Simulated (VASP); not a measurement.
Zr3Ti:

```
Zr Ti
1.0
    -1.92295    1.92295    4.29543
     1.92295   -1.92295    4.29543
     1.92295    1.92295   -4.29543
Zr Ti
3 1
Direct
  0.50000 0.50000 0.00000
  0.25000 0.75000 0.50000
  0.75000 0.25000 0.50000
  0.00000 0.00000 0.00000
```

```yaml
Program: VASP 6.6.1
Task: relaxation of cell and atoms
Functional: PBE
Potentials_or_basis: VASP PAW PBE potentials, release 64 (Zr_sv, Ti_sv)
Cutoff: 600 eV
k_mesh: 6 × 6 × 6
Occupations: gaussian, width 0.1 eV
Spin: no spin polarisation
```

At the start: pressure 47.6 GPa; volume 15.88 Å³/atom.

Question: How do energy, volume and symmetry change on relaxing?

Answer: Over 9 steps the energy falls by 719.9 meV/atom and the volume is 21.73 Å³/atom (+36.8 %); space group I4/mmm (No. 139, to 0.1 Å) before and after.

Step by step:
| step | energy change (eV) | largest force (eV/Å) | pressure (GPa) | volume (Å³) |
| --- | --- | --- | --- | --- |
| 1 | 0.0000 | 0.0000 | 47.61 | 63.53 |
| 2 | -0.8115 | 0.0000 | -16.72 | 117.56 |
| 3 | -2.7837 | 0.0000 | -0.91 | 88.01 |
| 4 | -2.7860 | 0.0000 | -0.19 | 87.33 |
| 5 | -2.7856 | 0.0000 | 0.36 | 86.80 |
| 6 | -2.8128 | 0.0000 | 0.28 | 86.88 |
| 7 | -2.8761 | 0.0000 | 0.03 | 86.95 |
| 8 | -2.8772 | 0.0000 | 0.03 | 86.89 |
| 9 | -2.8796 | 0.0000 | 0.02 | 86.92 |

Final structure:
```
CELL_PARAMETERS angstrom
-2.21185 2.21185 4.44184
2.21185 -2.21185 4.44184
2.21185 2.21185 -4.44184
ATOMIC_POSITIONS crystal
Zr 0.50000 0.50000 0.00000
Zr 0.25000 0.75000 0.50000
Zr 0.75000 0.25000 0.50000
Ti 0.00000 0.00000 0.00000
```

Caveat: the volume moved by over 15 % at a fixed basis, so the end points are rough.

Cost: the PBE cell relaxation behind this (4 atoms in its input) took 32 min on one MPI rank of Intel Xeon 8259CL. The command was `mpirun -np 1 vasp_std > vasp.out`. The host was shared with other jobs.
